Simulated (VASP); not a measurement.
Set up this calculation in VASP 6.6.1, as the native input.

- Task: single point
- Functional: PBE
- Potentials or basis: VASP PAW PBE potentials, release 64 (Pt)
- Cutoff: 400 eV
- k mesh: 2 × 2 × 2
- Occupations: methfessel-paxton, width 0.1 eV
- Spin: no spin polarisation
- Dipole correction: no
- Further INCAR settings: LREAL = Auto; ALGO = Normal; EDIFF = 1e-06; NBANDS = 198

The structure of Pt (a cell with a defect) lies in POSCAR:

```
Pt
1.0
    0.0000000000      5.9543200400      5.9543200400
    5.9543200400      0.0000000000      5.9543200400
    7.9390933900      7.9390933900      0.0000000000
Pt
35
Direct
   -0.0000562500      0.0017792800      0.0013751000
   -0.0010468800     -0.0046074900      0.2596551500
   -0.3142069500      0.2844765100      0.5533754400
    0.0014594700      0.0077638600      0.7433285800
   -0.0034826700      0.3339259400      0.0075635600
    0.0008667500      0.3253760200      0.2576441800
   -0.0015440900      0.3315744900      0.5002548400
    0.0079339900      0.3294333700      0.7500883800
    0.0039544600      0.6685627400     -0.0046166900
   -0.0076814100      0.6738899400      0.2525241200
    0.0019147400      0.6715666800      0.5026284800
   -0.0008299600      0.6781546500      0.7452931400
    0.3189654000      0.0412791100     -0.0509482900
    0.3173567100      0.0396757100      0.2014414500
    0.3080932400      0.0345248400      0.4516510100
    0.3276764200      0.0395682300      0.6916273600
    0.3210693000      0.3705184900     -0.0496023900
    0.3153847100      0.3760406900      0.1999594800
    0.3178666400      0.3721600700      0.4509785500
    0.3213459300      0.3794948000      0.6946494700
    0.3226760000      0.7115944100     -0.0551020000
    0.3184437400      0.7042710300      0.2019489600
    0.3142591600      0.7189251600      0.4496819300
    0.3209606300      0.7061100200      0.6990402500
    0.6812116300     -0.0387427800      0.0543441400
    0.6726130800     -0.0362942900      0.3115068700
    0.6922288600     -0.0313881400      0.5517109100
    0.6826341300     -0.0363462300      0.8019309600
    0.6775720500      0.2913672400      0.0580601300
    0.6793468600      0.2968598100      0.3040269600
    0.6818486100      0.2987453300      0.8010859000
    0.6792538600      0.6322758000      0.0525791800
    0.6786103600      0.6237698500      0.3082953700
    0.6825104900      0.6310627300      0.5516697900
    0.6849486500      0.6272688600      0.8026987900
```

One way to write it, as run:

INCAR

```
PREC     = Accurate       # precision mode
ENCUT    = 400            # plane-wave cutoff, eV
EDIFF    = 1E-6           # SCF threshold, eV
ISMEAR   = 1              # smearing method
SIGMA    = 0.1            # smearing width, eV
LREAL    = Auto         
LASPH    = T              # aspherical terms in the spheres
NELM     = 120            # most SCF steps
ALGO     = Normal         # electronic algorithm
ISIF     = 2              # what is computed and relaxed
LWAVE    = F              # write WAVECAR
LCHARG   = F              # write CHGCAR
GGA      = PE             # functional
NBANDS   = 198            # bands
GGA_COMPAT= F
```

KPOINTS

```
Automatic mesh
0
Gamma
  2 2 2
```

Potentials or basis: VASP PAW PBE potentials, release 64 (Pt).

The run is started by

```console
$ cat potpaw_PBE.64/Pt/POTCAR > POTCAR
$ mpirun -np 1 vasp_std > vasp.out
```

Results of the run:

```yaml
Pressure: 5.4 GPa
Largest_force: 0.698 eV/Å
Band_gap_on_the_k_mesh: zero (bands 175 and 176 overlap by 0.36 eV)
```

Caveat: the k points lie up to 0.46 Å⁻¹ apart; spin-orbit coupling is left out, which moves the levels of the heavy elements.

Run time: 59 min on 1 thread of Intel Xeon 8259CL (shared host), peak memory 0.79 GiB.
